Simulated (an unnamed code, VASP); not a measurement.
# ZnSe: VASP beside the unnamed code

The input POSCAR:

```
ZnSe
1.0
    0.0000000000      2.8795349538      2.8795349538
    2.8795349538      0.0000000000      2.8795349538
    2.8795349538      2.8795349538      0.0000000000
Zn Se
1 1
Direct
    0.0000000000      0.0000000000      0.0000000000
    0.2500000000      0.2500000000      0.2500000000
```

The input INCAR.step1:

```
ALGO = Normal ; EDIFF = 1E-5
ENCUT = 520 ; GGA = PE
ISIF = 2 ; ISMEAR = -1
LASPH = T ; LREAL = F
LWAVE = T ; NBANDS = 16
NELM = 60 ; PREC = Accurate
SIGMA = 0.05
```

The input INCAR.step2:

```
ALGO = Normal ; EDIFF = 1E-6
ENCUT = 520 ; GGA = PE
HFSCREEN = 0.2079 ; ISIF = 2
ISMEAR = -1 ; ISTART = 1
LASPH = T ; LCHARG = T
LELF = T ; LHFCALC = T
LREAL = F ; LVHAR = T
LWAVE = F ; NBANDS = 16
NELM = 60 ; PREC = Accurate
PRECFOCK = Normal ; SIGMA = 0.05
```

KPOINTS

```
k-points
0
Gamma
  4 4 4
```

Input for the unnamed code:

```yaml
crystal:
  lattice:
    - [0.0, 2.879534953766, 2.879534953766]
    - [2.879534953766, 0.0, 2.879534953766]
    - [2.879534953766, 2.879534953766, 0.0]
  atoms:
    - { symbol: Zn, position: [0.0, 0.0, 0.0] }
    - { symbol: Se, position: [0.25, 0.25, 0.25] }
kpoints:
  mp_grid: { grid: [4, 4, 4] }
hamiltonian:
  xc: hse06
  pseudopotentials: { kind: paw }
scf:
  occupations: { method: fermi_dirac, width: 0.05 }
  convergence: { dr2_threshold: "1e-10 eV" }
  exx: { energy_threshold: "2e-8 eV", singularity: regularized }
output:
  forces: true
  stress: true
  eigenvalues: true
```

Alike in both runs: task single point; functional HSE06; k mesh 4 × 4 × 4; occupations fermi-dirac, width 0.05 eV; no spin polarisation.

|  | VASP | unnamed code |
| --- | --- | --- |
| version | VASP 6.6.1 | unnamed-code development build |
| potentials or method | VASP PAW PBE potentials, release 64 (Zn, Se), cutoff 520 eV | plane waves, PAW datasets (generated soft set 1) |
| valence electrons in the cell | 18 | 28 |

|  | VASP | unnamed code | unnamed code less VASP |
| --- | --- | --- | --- |
| gap on the k mesh at the Fermi level (eV) | 2.21 | 2.22 | +0.009 |

VASP's potentials hold 18 valence electrons a cell and the unnamed code's 28, so a difference there can come from the potentials and not from the codes.

The k mesh is coarse, so the values compare programs but aren't converged.

The command was `mpirun -np 1 vasp_std > vasp.out`.
